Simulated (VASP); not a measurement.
# Te (I4_1/amd) in VASP: notebook

Runs on Te. Level: PBE. Tasks: single point.

All numbers are computed with VASP 6.6.1; they aren't measurements. Logs are shortened: lines on timing, memory, paths and dates and some standing lists are left out, and cuts for length are marked.

## Step 1: The cell of the first run

Symmetry: I4_1/amd, No. 141, tetragonal system. Conventional cell: a = 6.381 Å, b = 6.381 Å, c = 3.161 Å, α = 90.00°, β = 90.00°, γ = 90.00°. Te (site symmetry -4m2) has 10 Te at 3.16 to 3.98 Å within 4.2 Å.

## Step 2: Single point, PBE

POSCAR reads:

```
Te
1.0
   -3.1906821319      3.1906821319      1.5804759135
    3.1906821319     -3.1906821319      1.5804759135
    3.1906821319      3.1906821319     -1.5804759135
Te
2
Direct
   -0.3750000000     -0.1250000000     -0.2500000000
    0.3750000000      0.1250000000      0.2500000000
```

INCAR.step1 reads:

```
PREC = Accurate
ENCUT = 520
EDIFF = 1E-6
ISMEAR = -1
SIGMA = 0.08
LREAL = False
LASPH = True
NELM = 100
ALGO = Normal
ISIF = 2
LWAVE = False
LCHARG = True
GGA = PE
NBANDS = 13
```

KPOINTS.step1 reads:

```
Automatic mesh
0
Gamma
  15 15 15
```

INCAR.step2 reads:

```
PREC = Accurate
ENCUT = 520
EDIFF = 1E-6
ISMEAR = -5
SIGMA = 0.08
LREAL = False
LASPH = True
NELM = 100
ALGO = Normal
ISIF = 2
LWAVE = False
LCHARG = False
GGA = PE
LORBIT = 11
NEDOS = 1001
ICHARG = 11
```

KPOINTS.step2 reads:

```
Automatic mesh
0
Gamma
  23 23 23
```

Potentials or basis: VASP PAW PBE potentials, release 64 (Te).

On the command line:

```bash
cat potpaw_PBE.64/Te/POTCAR > POTCAR
cp INCAR.step1 INCAR
cp KPOINTS.step1 KPOINTS
mpirun -np 1 vasp_std > vasp.out
cp INCAR.step2 INCAR
cp KPOINTS.step2 KPOINTS
mpirun -np 1 vasp_std > vasp.out
```

OUTCAR:

```text
PREC = Accurate
   ENCUT = 520
   EDIFF = 1E-6
   ISMEAR = -5
   LREAL = False
   LASPH = True
   NELM = 100
   ISIF = 2
   GGA = PE
   LORBIT = 11
   ICHARG = 11

 ion  position               nearest neighbor table
   1  0.625  0.875  0.750-   2 3.29   2 3.29   2 3.29   2 3.29
   2  0.375  0.125  0.250-   1 3.29   1 3.29   1 3.29   1 3.29

  LATTYP: Found a body centered tetragonal cell.
 ALAT       =     6.3813642638
 C/A-ratio  =     0.4953410738

  Lattice vectors:

 A1 = (  -3.1906821319,   3.1906821319,   1.5804759135)
 A2 = (   3.1906821319,  -3.1906821319,   1.5804759135)
 A3 = (   3.1906821319,   3.1906821319,  -1.5804759135)

Analysis of symmetry for initial positions (statically):
=====================================================================
 Subroutine PRICEL returns:
 Original cell was already a primitive cell.

 Routine SETGRP: Setting up the symmetry group for a
 body centered tetragonal supercell.

 Subroutine GETGRP returns: Found 16 space group operations
 (whereof  4 operations were pure point group operations)
 out of a pool of 16 trial point group operations.

The static configuration has the point symmetry C_2h.
 The point group associated with its full space group is D_4h.

Analysis of symmetry for dynamics (positions and initial velocities):
=====================================================================
 Subroutine PRICEL returns:
 Original cell was already a primitive cell.

 Routine SETGRP: Setting up the symmetry group for a
 body centered tetragonal supercell.

 Subroutine GETGRP returns: Found 16 space group operations
 (whereof  4 operations were pure point group operations)
 out of a pool of 16 trial point group operations.

The dynamic configuration has the point symmetry C_2h.
 The point group associated with its full space group is D_4h.

 Subroutine INISYM returns: Found 16 space group operations
 (whereof  4 operations are pure point group operations),
 and found     1 'primitive' translations

----------------------------------------------------------------------------------------

                                     Primitive cell

  volume of cell :      64.3598

  direct lattice vectors                    reciprocal lattice vectors
    -3.190682132  3.190682132  1.580475913     0.000000000  0.156706303  0.316360405
     3.190682132 -3.190682132  1.580475913     0.156706303  0.000000000  0.316360405
     3.190682132  3.190682132 -1.580475913     0.156706303  0.156706303  0.000000000

  length of vectors
     4.781088688  4.781088688  4.781088688     0.353044999  0.353044999  0.221616179

  position of ions in fractional coordinates (direct lattice)
     0.625000000  0.875000000  0.750000000
     0.375000000  0.125000000  0.250000000

  ion indices of the primitive-cell ions
   primitive index   ion index
                 1           1
                 2           2

----------------------------------------------------------------------------------------

 KPOINTS: Automatic mesh

Automatic generation of k-mesh.
 Grid dimensions read from file:
 generate k-points for:   23   23   23

 Generating k-lattice:

  Cartesian coordinates                     Fractional coordinates (reciprocal lattice)
     0.000000000  0.006813318  0.013754800     0.043478261  0.000000000  0.000000000
     0.006813318  0.000000000  0.013754800     0.000000000  0.043478261  0.000000000
     0.006813318  0.006813318  0.000000000     0.000000000  0.000000000  0.043478261

  Length of vectors
     0.015349783  0.015349783  0.009635486

  Shift w.r.t. Gamma in fractional coordinates (k-lattice)
     0.000000000  0.000000000  0.000000000

 TETIRR: Found  29779 inequivalent tetrahedra from    73002

 Subroutine IBZKPT returns following result:
 ===========================================

 Found    936 irreducible k-points:

 Following reciprocal coordinates:
            Coordinates               Weight
  0.000000  0.000000  0.000000      1.000000
  0.043478  0.000000 -0.000000      8.000000
  0.086957  0.000000 -0.000000      8.000000
  0.130435  0.000000 -0.000000      8.000000
  0.173913  0.000000  0.000000      8.000000
  0.217391  0.000000  0.000000      8.000000
[... 16 lines left out ...]
  0.478261  0.043478  0.000000     16.000000
 -0.478261  0.043478  0.000000     16.000000
 [... further k-points ...]
   k-points           NKPTS =    936   k-points in BZ     NKDIM =    936   number of bands    NBANDS=     10
   number of dos      NEDOS =   1001   number of ions     NIONS =      2
   total plane-waves  NPLWV =  46656
   dimension x,y,z NGX =    36 NGY =   36 NGZ =   36
   dimension x,y,z NGXF=    72 NGYF=   72 NGZF=   72
   ions per type =               2
   NGX,Y,Z   is equivalent  to a cutoff of  12.52, 12.52, 12.52 a.u.
   NGXF,Y,Z  is equivalent  to a cutoff of  25.04, 25.04, 25.04 a.u.
 SYSTEM =  unknown system
   PREC   = accura    normal or accurate (medium, high low for compatibility)
   ISTART =      0    job   : 0-new  1-cont  2-samecut
   ICHARG =     11    charge: 1-file 2-atom 10-const
   ISPIN  =      1    spin polarized calculation?
   LNONCOLLINEAR =      F non collinear calculations
   LSORBIT =      F    spin-orbit coupling
   LASPH  =      T    aspherical Exc in radial PAW
   ENCUT  =  520.0 eV  38.22 Ry    6.18 a.u.   8.89  8.89  8.89*2*pi/ulx,y,z
   NELM   =    100;   NELMIN=  2; NELMDL=  0     # of ELM steps
   EDIFF  = 0.1E-05   stopping-criterion for ELM
   LREAL  =      F    real-space projection
   EDIFFG = 0.1E-04   stopping-criterion for IOM
   NSW    =      0    number of steps for IOM
   IBRION =     -1    ionic relax: 0-MD 1-quasi-New 2-CG
   NFREE  =      0    steps in history (QN), initial steepest desc. (CG)
   ISIF   =      2    stress and relaxation
   ISYM   =      2    0-nonsym 1-usesym 2-fastsym
   POTIM  = 0.5000    time-step for ionic-motion
   TEBEG  =    0.0;   TEEND  =   0.0 temperature during run
   PSTRESS=    0.0 pullay stress
   NELECT =      12.0000    total number of electrons
   NUPDOWN=      -1.0000    fix difference up-down
   EMIN   =  10.00;   EMAX   =-10.00  energy-range for DOS
   EFERMI =   0.00;   METHOD = LEGACY
   ISMEAR =    -5;   SIGMA  =   0.08  broadening in eV -4-tet -1-fermi 0-gaus
   EFERMI_NEDOS =   21; number of points for ismear=-14 and -15
   IALGO  =     38    algorithm
   IMIX   =      4    mixing-type and parameters
     AMIX     =   0.40;   BMIX     =  1.00
     AMIX_MAG =   1.60;   BMIX_MAG =  1.00
  volume/ion in A,a.u.               =      32.18       217.16
  Fermi-wavevector in a.u.,A,eV,Ry     =   0.935255  1.767377 11.901054  0.874703
  Thomas-Fermi vector in A             =   2.062144
   LORBIT       =     11    0 simple, 1 ext, 2 COOP (PROOUT), +10 PAW based schemes
   GGA     = PE    functional components
   LHFCALC =     F    Hartree Fock is set to
   AEXX    =    0.0000 exact exchange contribution
   IVDW    =     0    specifies the selected vdW correction
   LEPSILON=     F    determine dielectric tensor
   LRPA    =     F    only Hartree local field effects (RPA)
 non-spin polarized calculation
 Fermi weights with tetrahedron method with Bloechl corrections
  energy-cutoff  :      520.00
  volume of cell :       64.36
 maximum number of plane-waves:      1758

 number of electron      12.0000000 magnetization

 Free energy of the ion-electron system (eV)
  ---------------------------------------------------
  ext. energy  EPLUGINS =         0.00000000
  ---------------------------------------------------
  free energy    TOTEN  =        -5.85458244 eV

  energy without entropy =       -5.85458244  energy(sigma->0) =       -5.85458244

 E-fermi :   6.6466     XC(G=0):  -9.4104

 val. band max:        6.7266452942   @ k =  -0.2174   0.1304   0.0435
 cond. band min:       6.5919782797   @ k =  -0.2609   0.0435   0.0000
 fundamental gap:     -0.1346670145
 Fermi energy:         6.6466472257

 k-point     1 :       0.0000    0.0000    0.0000
  band No.  band energies     occupation
      1      -6.9728      2.00000
      2      -3.6812      2.00000
      3       2.3168      2.00000
      4       2.3168      2.00000
      5       7.5700      0.00000
      6       7.5700      0.00000
      7       8.8097      0.00000
      8       9.3091      0.00000
      9       9.3683      0.00000
     10      12.8780      0.00000

 k-point     2 :       0.0435    0.0000   -0.0000
  band No.  band energies     occupation
      1      -6.9421      2.00000
      2      -3.6711      2.00000
      3       2.3296      2.00000
      4       2.3656      2.00000
      5       7.5104      0.00000
      6       7.5856      0.00000
      7       8.8594      0.00000
      8       9.0585      0.00000
      9       9.0991      0.00000
     10      12.9291      0.00000

 k-point     3 :       0.0870    0.0000   -0.0000
  band No.  band energies     occupation
      1      -6.8503      2.00000
      2      -3.6405      2.00000
      3       2.3682      2.00000
      4       2.5101      2.00000
      5       7.3341      0.00000
      6       7.6293      0.00000
      7       8.4185      0.00000
      8       8.4383      0.00000
      9       9.0077      0.00000
     10      12.9885      0.00000

 k-point     4 :       0.1304    0.0000   -0.0000
  band No.  band energies     occupation
      1      -6.6985      2.00000
      2      -3.5889      2.00000
      3       2.4329      2.00000
      4       2.7440      2.00000
      5       6.9947     -0.01500
      6       7.5772     -0.02239
      7       7.6824      0.00000
      8       7.6918      0.00000
      9       9.2518      0.00000
     10      13.1258      0.00000

 k-point     5 :       0.1739    0.0000    0.0000
  band No.  band energies     occupation
      1      -6.4887      2.00000
      2      -3.5157      2.00000
      3       2.5240      2.00000
      4       3.0556      2.00000
      5       6.2841      2.02517
      6       6.7047      0.74380
      7       7.1685     -0.00098
      8       7.7560      0.00000
      9       9.5865      0.00000
     10      13.2190      0.00000

 k-point     6 :       0.2174    0.0000    0.0000
  band No.  band energies     occupation
      1      -6.2241      2.00000
      2      -3.4223      2.00000
      3       2.6408      2.00000
      4       3.4208      2.00000
      5       5.3508      2.00000
      6       5.8553      2.14082
      7       6.8730     -0.02560
      8       7.7967      0.00000
      9      10.0032      0.00000
     10      12.7324      0.00000
[... 183 lines left out ...]
 k-point    21 :       0.3913    0.0435    0.0000
  band No.  band energies     occupation
      1      -4.5081      2.00000
      2      -2.9204      2.00000
      3       1.6113      2.00000
      4       2.4610      2.00000
      5       3.4699      2.00000
      6       5.3821      2.00000
      7       6.6077      1.27934
      8       7.1375      0.00000
      9      11.1488      0.00000
     10      11.8656      0.00000

 k-point    22 :       0.4348    0.0435    0.0000
  band No.  band energies     occupation
      1      -4.2630      2.00000
      2      -2.9686      2.00000
      3       1.3327      2.00000
      4       2.2722      2.00000
      5       3.5162      2.00000
      6       5.5203      2.00000
      7       6.6525      1.00962
      8       7.0508      0.00000
      9      11.2722      0.00000
     10      12.0120      0.00000

 k-point    23 :       0.4783    0.0435    0.0000
  band No.  band energies     occupation
      1      -4.2140      2.00000
      2      -3.0251      2.00000
      3       1.2932      2.00000
      4       2.2938      2.00000
      5       3.4856      2.00000
      6       5.5817      2.00000
      7       6.6110      1.43589
      8       7.0703      0.00000
      9      11.4397      0.00000
     10      12.0485      0.00000

 k-point    24 :      -0.4783    0.0435    0.0000
  band No.  band energies     occupation
      1      -4.3919      2.00000
      2      -3.0596      2.00000
      3       1.5015      2.00000
      4       2.5185      2.00000
      5       3.3840      2.00000
      6       5.6066      2.00000
      7       6.4301      2.04205
      8       7.1912      0.00000
      9      11.4969      0.00000
     10      11.9723      0.00000

 [... further k-points ...]

------------------------ aborting loop because EDIFF is reached ----------------------------------------

  FORCE on cell =-STRESS in cart. coord.  units (eV):
  Direction    XX          YY          ZZ          XY          YZ          ZX
  --------------------------------------------------------------------------------------
  -------------------------------------------------------------------------------------
  Total       -0.0084866     -0.0084866     -0.0517099      0.0000000     -0.0000000     -0.0000000
  in kB       -0.2112667     -0.2112667     -1.2872697      0.0000000     -0.0000000     -0.0000000
  external PRESSURE =      -0.5699344 kB  Pullay stress =       0.0000000 kB

 VOLUME and BASIS-vectors are now :
 -----------------------------------------------------------------------------
  energy-cutoff  :      520.00
  volume of cell :       64.36
      direct lattice vectors                 reciprocal lattice vectors
    -3.190682132  3.190682132  1.580475913     0.000000000  0.156706303  0.316360405
     3.190682132 -3.190682132  1.580475913     0.156706303  0.000000000  0.316360405
     3.190682132  3.190682132 -1.580475913     0.156706303  0.156706303  0.000000000

 POSITION                                       TOTAL-FORCE (eV/Angst)
 -----------------------------------------------------------------------------------
      3.19068      1.59534      1.18536         0.000000     -0.000000     -0.000000
      0.00000      1.59534      0.39512        -0.000000      0.000000      0.000000
 -----------------------------------------------------------------------------------
    total drift:                               -0.000000     -0.000000      0.000000

  FREE ENERGIE OF THE ION-ELECTRON SYSTEM (eV)
  ---------------------------------------------------
  free  energy   TOTEN  =        -5.8545824447 eV

  energy  without entropy=       -5.8545824447  energy(sigma->0) =       -5.85458244

 total charge

# of ion       s       p       d       tot
------------------------------------------
    1        1.446   1.759   0.040   3.245
    2        1.446   1.759   0.040   3.245
--------------------------------------------------
tot          2.892   3.518   0.080   6.490
```

Run time: 11 min. Hardware: 1 thread of Oxide Virtual Turin-like, shared host; peak memory 0.62 GiB.

What came out:

```
Valence electrons inside the program's atomic spheres : Te 3.25
```

Levels at points of the mesh, in eV from the Fermi level:
```csv
k point,band 3,band 4,band 5,band 6,band 7,band 8,band 9,band 10
"(0.00, 0.00, 0.00)",-4.33,-4.33,0.92,0.92,2.16,2.66,2.72,6.23
```

Caveat: spin-orbit coupling is left out, which moves the levels of the heavy elements.

## Step 3: Single point, PBE (32.18 Å³/atom)

POSCAR is that of step 2.

INCAR.step1 reads:

```
SYSTEM = Te
PREC = Accurate
ENCUT = 520
EDIFF = 1E-6
ISMEAR = -1
SIGMA = 0.08
LREAL = .FALSE.
LASPH = .TRUE.
NELM = 60
ALGO = Normal
ISIF = 2
LWAVE = .FALSE.
LCHARG = .TRUE.
GGA = PE
NBANDS = 13
```

KPOINTS.step1 reads:

```
Automatic mesh
0
G
  15 15 15
  0 0 0
```

INCAR.step2 reads:

```
SYSTEM = Te
PREC = Accurate
ENCUT = 520
EDIFF = 1E-6
ISMEAR = -5
SIGMA = 0.08
LREAL = .FALSE.
LASPH = .TRUE.
NELM = 60
ALGO = Normal
ISIF = 2
LWAVE = .FALSE.
LCHARG = .FALSE.
GGA = PE
LORBIT = 10
NBANDS = 13
NEDOS = 2001
ICHARG = 11
```

KPOINTS.step2 reads:

```
Automatic mesh
0
G
  23 23 23
  0 0 0
```

Potentials or basis: VASP PAW PBE potentials, release 64 (Te).

On the command line:

```bash
cat potpaw_PBE.64/Te/POTCAR > POTCAR
cp INCAR.step1 INCAR
cp KPOINTS.step1 KPOINTS
mpirun -np 1 vasp_std > vasp.out
cp INCAR.step2 INCAR
cp KPOINTS.step2 KPOINTS
mpirun -np 1 vasp_std > vasp.out
```

Wall time 18 min (1 thread of Oxide Virtual Turin-like, shared host); peak memory 0.71 GiB.

It converged, with:

```yaml
Valence_electrons_inside_the_program's_atomic_spheres: Te 3.25
```

Levels at points of the mesh, in eV from the Fermi level:
| k point | band 2 | band 3 | band 4 | band 5 | band 6 | band 7 | band 8 | band 9 | band 10 | band 11 |
| --- | --- | --- | --- | --- | --- | --- | --- | --- | --- | --- |
| (0.00, 0.00, 0.00) | -10.33 | -4.33 | -4.33 | 0.92 | 0.92 | 2.16 | 2.66 | 2.72 | 6.23 | 6.26 |

Caveat: spin-orbit coupling is left out, which moves the levels of the heavy elements.
